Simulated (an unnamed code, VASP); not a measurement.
# NiO2: VASP beside the unnamed code

File INCAR:

```
PREC = Accurate
ENCUT = 700
EDIFF = 1E-6
ISMEAR = 0
SIGMA = 0.05
LREAL = F
LASPH = T
NELM = 120
ALGO = Normal
ISIF = 2
LWAVE = F
LCHARG = F
GGA = PS
NBANDS = 22
GGA_COMPAT = F
```

File KPOINTS:

```
Automatic mesh
0
Gamma
  12 12 6
```

POSCAR

```
NiO2
1.0
    2.7839850047      0.0000000000      0.0000000000
   -1.3919925024      2.4110017378      0.0000000000
    0.0000000000      0.0000000000      4.9726140668
Ni O
1 2
Direct
    0.0000000000      0.0000000000      0.5000000000
    0.6666666667      0.3333333333      0.6750910825
    0.3333333333      0.6666666667      0.3249089175
```

Input for the unnamed code:

```yaml
crystal:
  lattice:
    - [2.7839850047, 0.0, 0.0]
    - [-1.3919925024, 2.4110017378, 0.0]
    - [0.0, 0.0, 4.9726140668]
  atoms:
    - { symbol: Ni, position: [0.0, 0.0, 0.5] }
    - { symbol: O, position: [0.6666666667, 0.3333333333, 0.6750910825] }
    - { symbol: O, position: [0.3333333333, 0.6666666667, 0.3249089175] }
basis:
  ecutwfc: 520.0
kpoints:
  mp_grid: { grid: [12, 12, 6] }
hamiltonian:
  xc: pbesol
scf:
  occupations: { method: gaussian, width: 0.05 }
output:
  forces: true
  stress: true
  eigenvalues: true
```

Alike in both runs: task single point; functional PBEsol; k mesh 12 × 12 × 6; occupations gaussian, width 0.05 eV; no spin polarisation.

|  | VASP | unnamed code |
| --- | --- | --- |
| version | VASP 6.6.1 | unnamed code |
| potentials or method | VASP PAW PBE potentials, release 64 (Ni_sv_GW, O) | scalar-relativistic, plane waves, PAW |
| plane-wave cutoff (eV) | 700 | 520 |
| valence electrons in the cell | 30 | 30 |

```tsv
	VASP	unnamed code	unnamed code less VASP
gap on the k mesh at the Fermi level (eV)	1.08	1.09	+0.009
least direct gap on the mesh (eV)	1.43	1.44	+0.006
pressure (GPa)	9.1	9.1	+0.06
traceless stress, the component that is largest in VASP (GPa)	0.93	1.48	+0.549
rms of the force components (eV/Å)	0.620	0.600	-0.0201
```

VASP's potentials were made for PBE, not for PBEsol. Atom by atom the forces differ by 0.020 eV/Å (rms over components).

Cost of the runs:

|  | VASP | unnamed code |
| --- | --- | --- |
| wall time | not given | 4.9 s |
| run on | 1 core | 1 thread |
| processor | AMD EPYC 7R43 (Zen 3) | Intel Xeon Platinum 8375C (Ice Lake) |
| launch command | `mpirun -np 1 vasp_std > vasp.out` | `dft run input.yaml --threads 1 --pin off --max-ram 2048MiB --backend cpu --events-out ev --progress --plain --runs-dir out` |

Each run was timed once on a shared host, so it is rough. A run may also have computed things that aren't shown. The unnamed code was a development build.
